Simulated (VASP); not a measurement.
# Sr (P6_3/mmc) in VASP: a series of runs

Sr is run at these levels: r2SCAN; tasks: single point.

Program: VASP 6.6.1. These are calculated values, not measurements. Logs are shortened: lines on timing, memory, paths and dates and some standing lists are left out, and cuts for length are marked.

### Step 1. The cell of the first run

It takes space group P6_3/mmc (No. 194, hexagonal). The conventional cell has a = 4.439 Å, b = 4.439 Å, c = 6.838 Å, α = 90.00°, β = 90.00°, γ = 120.00°. Within 5.6 Å of Sr (site symmetry -6m2) lie 12 Sr at 4.27 to 4.44 Å.

This isn't the form of Sr at room conditions, which is fcc.

### Step 2. Single point, r2SCAN (strain +0.030 along x and y, -0.030 along z)

Contents of POSCAR:

```
Sr
1.0
    4.4393002273      0.0000000000      0.0000000000
   -2.2196501137      3.8445467718      0.0000000000
    0.0000000000      0.0000000000      6.8385000000
Sr
2
Direct
    0.3333333333      0.6666666667      0.2500000000
    0.6666666667      0.3333333333      0.7500000000
```

Contents of INCAR.step1:

```
ALGO = Normal
EDIFF = 1E-4
ENCUT = 520
GGA = PE
ISMEAR = 0
LASPH = T
LCHARG = F
LREAL = F
LWAVE = T
NBANDS = 17
NELM = 100
PREC = Accurate
SIGMA = 0.15
```

Contents of INCAR.step2:

```
ALGO = Normal
EDIFF = 1E-6
ENCUT = 520
ISIF = 2
ISMEAR = 0
ISTART = 1
LASPH = T
LCHARG = F
LMIXTAU = T
LREAL = F
LWAVE = F
METAGGA = R2SCAN
NBANDS = 17
NELM = 100
PREC = Accurate
SIGMA = 0.15
```

Contents of KPOINTS:

```
k-points
0
Gamma
  12 12 8
```

Potentials or basis: VASP PAW PBE potentials, release 64 (Sr_sv).

Started as:

```console
$ cat potpaw_PBE.64/Sr_sv/POTCAR > POTCAR
$ cp INCAR.step1 INCAR
$ mpirun -np 1 vasp_std > vasp.out
$ cp INCAR.step2 INCAR
$ mpirun -np 1 vasp_std > vasp.out
```

OUTCAR:

```text
EDIFF = 1E-6
   ENCUT = 520
   ISIF = 2
   ISMEAR = 0
   ISTART = 1
   LASPH = T
   LREAL = F
   METAGGA = R2SCAN
   NELM = 100
   PREC = Accurate

 ion  position               nearest neighbor table
   1  0.333  0.667  0.250-   2 4.27   2 4.27   2 4.27   2 4.27   2 4.27   2 4.27
   2  0.667  0.333  0.750-   1 4.27   1 4.27   1 4.27   1 4.27   1 4.27   1 4.27

  LATTYP: Found a hexagonal cell.
 ALAT       =     4.4393002273
 C/A-ratio  =     1.5404454869

  Lattice vectors:

 A1 = (   4.4393002273,   0.0000000000,   0.0000000000)
 A2 = (  -2.2196501137,   3.8445467718,   0.0000000000)
 A3 = (   0.0000000000,   0.0000000000,   6.8385000000)

Analysis of symmetry for initial positions (statically):
=====================================================================
 Subroutine PRICEL returns:
 Original cell was already a primitive cell.

 Routine SETGRP: Setting up the symmetry group for a
 hexagonal supercell.

 Subroutine GETGRP returns: Found 24 space group operations
 (whereof 12 operations were pure point group operations)
 out of a pool of 24 trial point group operations.

The static configuration has the point symmetry D_3d.
 The point group associated with its full space group is D_6h.

Analysis of symmetry for dynamics (positions and initial velocities):
=====================================================================
 Subroutine PRICEL returns:
 Original cell was already a primitive cell.

 Routine SETGRP: Setting up the symmetry group for a
 hexagonal supercell.

 Subroutine GETGRP returns: Found 24 space group operations
 (whereof 12 operations were pure point group operations)
 out of a pool of 24 trial point group operations.

The dynamic configuration has the point symmetry D_3d.
 The point group associated with its full space group is D_6h.

 Subroutine INISYM returns: Found 24 space group operations
 (whereof 12 operations are pure point group operations),
 and found     1 'primitive' translations

----------------------------------------------------------------------------------------

                                     Primitive cell

  volume of cell :     116.7133

  direct lattice vectors                    reciprocal lattice vectors
     4.439300227  0.000000000  0.000000000     0.225260728  0.130054342  0.000000000
    -2.219650114  3.844546772  0.000000000     0.000000000  0.260108684  0.000000000
     0.000000000  0.000000000  6.838500000     0.000000000  0.000000000  0.146230899

  length of vectors
     4.439300227  4.439300227  6.838500000     0.260108684  0.260108684  0.146230899

  position of ions in fractional coordinates (direct lattice)
     0.333333333  0.666666667  0.250000000
     0.666666667  0.333333333  0.750000000

  ion indices of the primitive-cell ions
   primitive index   ion index
                 1           1
                 2           2

----------------------------------------------------------------------------------------

 KPOINTS: k-points

Automatic generation of k-mesh.
 Grid dimensions read from file:
 generate k-points for:   12   12    8

 Generating k-lattice:

  Cartesian coordinates                     Fractional coordinates (reciprocal lattice)
     0.018771727  0.010837862  0.000000000     0.083333333  0.000000000  0.000000000
     0.000000000  0.021675724  0.000000000     0.000000000  0.083333333  0.000000000
     0.000000000  0.000000000  0.018278862     0.000000000  0.000000000  0.125000000

  Length of vectors
     0.021675724  0.021675724  0.018278862

  Shift w.r.t. Gamma in fractional coordinates (k-lattice)
     0.000000000  0.000000000  0.000000000

 Subroutine IBZKPT returns following result:
 ===========================================

 Found     95 irreducible k-points:

 Following reciprocal coordinates:
            Coordinates               Weight
  0.000000  0.000000  0.000000      1.000000
  0.083333  0.000000  0.000000      6.000000
  0.166667  0.000000  0.000000      6.000000
  0.250000  0.000000  0.000000      6.000000
  0.333333  0.000000  0.000000      6.000000
  0.416667  0.000000  0.000000      6.000000
[... 16 lines left out ...]
  0.250000  0.000000  0.125000     12.000000
  0.333333  0.000000  0.125000     12.000000
 [... further k-points ...]
   k-points           NKPTS =     95   k-points in BZ     NKDIM =     95   number of bands    NBANDS=     17
   number of dos      NEDOS =    301   number of ions     NIONS =      2
   total plane-waves  NPLWV =  69984
   dimension x,y,z NGX =    36 NGY =   36 NGZ =   54
   dimension x,y,z NGXF=    72 NGYF=   72 NGZF=  108
   ions per type =               2
   NGX,Y,Z   is equivalent  to a cutoff of  13.48, 13.48, 13.13 a.u.
   NGXF,Y,Z  is equivalent  to a cutoff of  26.96, 26.96, 26.26 a.u.
 SYSTEM =  unknown system
   PREC   = accura    normal or accurate (medium, high low for compatibility)
   ISTART =      1    job   : 0-new  1-cont  2-samecut
   ICHARG =      0    charge: 1-file 2-atom 10-const
   ISPIN  =      1    spin polarized calculation?
   LNONCOLLINEAR =      F non collinear calculations
   LSORBIT =      F    spin-orbit coupling
   LASPH  =      T    aspherical Exc in radial PAW
   ENCUT  =  520.0 eV  38.22 Ry    6.18 a.u.   8.25  8.25 12.72*2*pi/ulx,y,z
   NELM   =    100;   NELMIN=  2; NELMDL=  0     # of ELM steps
   EDIFF  = 0.1E-05   stopping-criterion for ELM
   LREAL  =      F    real-space projection
   EDIFFG = 0.1E-04   stopping-criterion for IOM
   NSW    =      0    number of steps for IOM
   IBRION =     -1    ionic relax: 0-MD 1-quasi-New 2-CG
   NFREE  =      0    steps in history (QN), initial steepest desc. (CG)
   ISIF   =      2    stress and relaxation
   ISYM   =      2    0-nonsym 1-usesym 2-fastsym
   POTIM  = 0.5000    time-step for ionic-motion
   TEBEG  =    0.0;   TEEND  =   0.0 temperature during run
   PSTRESS=    0.0 pullay stress
   NELECT =      20.0000    total number of electrons
   NUPDOWN=      -1.0000    fix difference up-down
   EMIN   =  10.00;   EMAX   =-10.00  energy-range for DOS
   EFERMI =   0.00;   METHOD = LEGACY
   ISMEAR =     0;   SIGMA  =   0.15  broadening in eV -4-tet -1-fermi 0-gaus
   EFERMI_NEDOS =   21; number of points for ismear=-14 and -15
   IALGO  =     38    algorithm
   IMIX   =      4    mixing-type and parameters
     AMIX     =   0.40;   BMIX     =  1.00
     AMIX_MAG =   1.60;   BMIX_MAG =  1.00
  volume/ion in A,a.u.               =      58.36       393.81
  Fermi-wavevector in a.u.,A,eV,Ry     =   0.909309  1.718344 11.249871  0.826842
  Thomas-Fermi vector in A             =   2.033338
   LORBIT       =      0    0 simple, 1 ext, 2 COOP (PROOUT), +10 PAW based schemes
   METAGGA = R2SCAN    functional components
   LHFCALC =     F    Hartree Fock is set to
   AEXX    =    0.0000 exact exchange contribution
   IVDW    =     0    specifies the selected vdW correction
   LEPSILON=     F    determine dielectric tensor
   LRPA    =     F    only Hartree local field effects (RPA)
 non-spin polarized calculation
 Gauss-broadening in eV      SIGMA  =   0.15
  energy-cutoff  :      520.00
  volume of cell :      116.71
 maximum number of plane-waves:      3194
 NGX is ok and might be reduce to    36
   NGX = 17   NGY = 17   NGZ = 25

 number of electron      20.0000000 magnetization

 Free energy of the ion-electron system (eV)
  ---------------------------------------------------
  ext. energy  EPLUGINS =         0.00000000
  ---------------------------------------------------
  free energy    TOTEN  =       -30.18092260 eV

  energy without entropy =      -30.15253839  energy(sigma->0) =      -30.16673049

 E-fermi :   1.4488     XC(G=0):  -7.6086

 val. band max:        1.4273955888   @ k =   0.1667   0.1667   0.0000
 cond. band min:       1.4654327228   @ k =   0.2500   0.0833   0.0000
 fundamental gap:      0.0380371341
 Fermi energy:         1.4488096719

 k-point     1 :       0.0000    0.0000    0.0000
  band No.  band energies     occupation
      1     -36.7279      2.00000
      2     -36.7130      2.00000
      3     -18.1828      2.00000
      4     -18.0262      2.00000
      5     -18.0262      2.00000
      6     -17.9950      2.00000
[... 9 lines left out ...]
     16       4.3945      0.00000
     17       4.6942      0.00000

 k-point     2 :       0.0833    0.0000    0.0000
  band No.  band energies     occupation
      1     -36.7273      2.00000
      2     -36.7129      2.00000
      3     -18.1790      2.00000
      4     -18.0331      2.00000
      5     -18.0287      2.00000
      6     -18.0023      2.00000
[... 9 lines left out ...]
     16       4.4822      0.00000
     17       4.5286      0.00000

 k-point     3 :       0.1667    0.0000    0.0000
  band No.  band energies     occupation
      1     -36.7255      2.00000
      2     -36.7124      2.00000
      3     -18.1680      2.00000
      4     -18.0519      2.00000
      5     -18.0353      2.00000
      6     -18.0220      2.00000
[... 9 lines left out ...]
     16       4.3366      0.00000
     17       4.7388      0.00000

 k-point     4 :       0.2500    0.0000    0.0000
  band No.  band energies     occupation
      1     -36.7231      2.00000
      2     -36.7120      2.00000
      3     -18.1514      2.00000
      4     -18.0778      2.00000
      5     -18.0481      2.00000
      6     -18.0440      2.00000
[... 9 lines left out ...]
     16       4.6173      0.00000
     17       5.0941      0.00000
[... 343 lines left out ...]
      1     -36.7250      2.00000
      2     -36.7129      2.00000
      3     -18.1628      2.00000
      4     -18.0498      2.00000
      5     -18.0339      2.00000
      6     -18.0285      2.00000
[... 9 lines left out ...]
     16       4.4157      0.00000
     17       4.7895      0.00000

 k-point    23 :       0.2500    0.0000    0.1250
  band No.  band energies     occupation
      1     -36.7226      2.00000
      2     -36.7124      2.00000
      3     -18.1492      2.00000
      4     -18.0742      2.00000
      5     -18.0545      2.00000
      6     -18.0424      2.00000
[... 9 lines left out ...]
     16       4.6260      0.00000
     17       5.1084      0.00000

 k-point    24 :       0.3333    0.0000    0.1250
  band No.  band energies     occupation
      1     -36.7200      2.00000
      2     -36.7121      2.00000
      3     -18.1372      2.00000
      4     -18.0952      2.00000
      5     -18.0791      2.00000
      6     -18.0507      2.00000
[... 9 lines left out ...]
     16       5.1042      0.00000
     17       5.4415      0.00000

 [... further k-points ...]

------------------------ aborting loop because EDIFF is reached ----------------------------------------

  FORCE on cell =-STRESS in cart. coord.  units (eV):
  Direction    XX          YY          ZZ          XY          YZ          ZX
  --------------------------------------------------------------------------------------
  -------------------------------------------------------------------------------------
  Total       -0.4232626     -0.4232626      0.4626384      0.0000000     -0.0000000      0.0000000
  in kB       -5.8103192     -5.8103192      6.3508482      0.0000000     -0.0000000      0.0000000
  external PRESSURE =      -1.7565967 kB  Pullay stress =       0.0000000 kB

 VOLUME and BASIS-vectors are now :
 -----------------------------------------------------------------------------
  energy-cutoff  :      520.00
  volume of cell :      116.71
      direct lattice vectors                 reciprocal lattice vectors
     4.439300227  0.000000000  0.000000000     0.225260728  0.130054342  0.000000000
    -2.219650114  3.844546772  0.000000000     0.000000000  0.260108684  0.000000000
     0.000000000  0.000000000  6.838500000     0.000000000  0.000000000  0.146230899

 POSITION                                       TOTAL-FORCE (eV/Angst)
 -----------------------------------------------------------------------------------
     -0.00000      2.56303      1.70962        -0.000000     -0.000000      0.000000
      2.21965      1.28152      5.12887         0.000000      0.000000      0.000000
 -----------------------------------------------------------------------------------
    total drift:                                0.000000     -0.000000      0.000000

  FREE ENERGIE OF THE ION-ELECTRON SYSTEM (eV)
  ---------------------------------------------------
  free  energy   TOTEN  =       -30.1809225953 eV

  energy  without entropy=      -30.1525383926  energy(sigma->0) =      -30.16673049
```

It took 4.2 min on 1 thread of Intel Xeon 6975P-C (Granite Rapids), shared host; peak memory 0.38 GiB.

What came out:

| Item | Value |
| --- | --- |
| Free energy | -30.1809 eV |
| Pressure | -0.2 GPa |
| Band gap on the k mesh | zero (bands 10 and 11 overlap by 0.46 eV) |

Stress tensor (GPa, compression positive):
```
-0.58  0.00  0.00
 0.00 -0.58  0.00
 0.00  0.00  0.64
```

Levels at points of the mesh, in eV from the Fermi level:
```tsv
k point	band 8	band 9	band 10	band 11	band 12	band 13
(0.00, 0.00, 0.00)	-19.44	-3.79	-0.92	0.09	2.44	2.44
(0.50, 0.00, 0.00)	-19.46	-1.22	-0.74	0.20	0.28	1.47
(0.00, 0.00, 0.50)	-19.46	-2.76	-2.76	1.61	1.61	2.39
(0.50, 0.00, 0.50)	-19.48	-0.78	-0.78	0.07	0.07	1.57
```

Caveat: the cell differs from its parent crystal (strain +0.030 along x and y, -0.030 along z); the PAW data sets were made with another functional, which shifts forces and pressure a little.

### Step 3. Single point, r2SCAN (strain +0.015 along x and y, +0.000 along z)

Contents of POSCAR:

```
Sr
1.0
    4.3746502240      0.0000000000      0.0000000000
   -2.1873251120      3.7885582266      0.0000000000
    0.0000000000      0.0000000000      7.0500000000
Sr
2
Direct
    0.3333333333      0.6666666667      0.2500000000
    0.6666666667      0.3333333333      0.7500000000
```

Contents of INCAR.step1:

```
SYSTEM = Sr
PREC = Accurate
ENCUT = 520
ISMEAR = 0
SIGMA = 0.15
LREAL = .False.
LASPH = .True.
NELM = 60
NBANDS = 17
GGA = PE
ALGO = Normal
EDIFF = 1E-4
LWAVE = .True.
LCHARG = .False.
```

Contents of INCAR.step2:

```
SYSTEM = Sr
PREC = Accurate
ENCUT = 520
EDIFF = 1E-6
ISMEAR = 0
SIGMA = 0.15
LREAL = .False.
LASPH = .True.
NELM = 60
ALGO = Normal
ISIF = 2
LWAVE = .False.
LCHARG = .False.
METAGGA = R2SCAN
LMIXTAU = .True.
NBANDS = 17
ISTART = 1
```

Contents of KPOINTS:

```
regular mesh
0
Gamma
  12 12 8
  0 0 0
```

Potentials or basis: VASP PAW PBE potentials, release 64 (Sr_sv).

Started as:

```console
$ cat potpaw_PBE.64/Sr_sv/POTCAR > POTCAR
$ cp INCAR.step1 INCAR
$ mpirun -np 1 vasp_std > vasp.out
$ cp INCAR.step2 INCAR
$ mpirun -np 1 vasp_std > vasp.out
```

It took 4.4 min on 1 thread of Intel Xeon 6975P-C (Granite Rapids), shared host; peak memory 0.37 GiB.

Results (log left out):

- Free energy: -30.1994 eV
- Pressure: -0.2 GPa
- Band gap on the k mesh: zero (bands 10 and 11 overlap by 0.44 eV)

Stress tensor (GPa, compression positive):
```
-0.38  0.00  0.00
 0.00 -0.38  0.00
 0.00  0.00  0.08
```

Levels at points of the mesh, in eV from the Fermi level:
| k point | band 6 | band 7 | band 8 | band 9 | band 10 | band 11 | band 12 | band 13 | band 14 | band 15 |
| --- | --- | --- | --- | --- | --- | --- | --- | --- | --- | --- |
| (0.00, 0.00, 0.00) | -19.44 | -19.44 | -19.43 | -3.78 | -1.04 | -0.09 | 2.52 | 2.52 | 2.63 | 2.96 |
| (0.50, 0.00, 0.00) | -19.50 | -19.47 | -19.46 | -1.14 | -0.67 | 0.16 | 0.32 | 1.38 | 2.02 | 2.38 |
| (0.00, 0.00, 0.50) | -19.45 | -19.45 | -19.45 | -2.82 | -2.82 | 1.46 | 1.46 | 2.51 | 2.51 | 2.51 |
| (0.50, 0.00, 0.50) | -19.48 | -19.48 | -19.48 | -0.75 | -0.75 | 0.10 | 0.10 | 1.51 | 1.51 | 3.15 |

Caveat: the cell differs from its parent crystal (strain +0.015 along x and y, +0.000 along z); the PAW data sets were made with another functional, which shifts forces and pressure a little.

The gap in the log of VASP goes by the Fermi energy; the results here count the filled bands.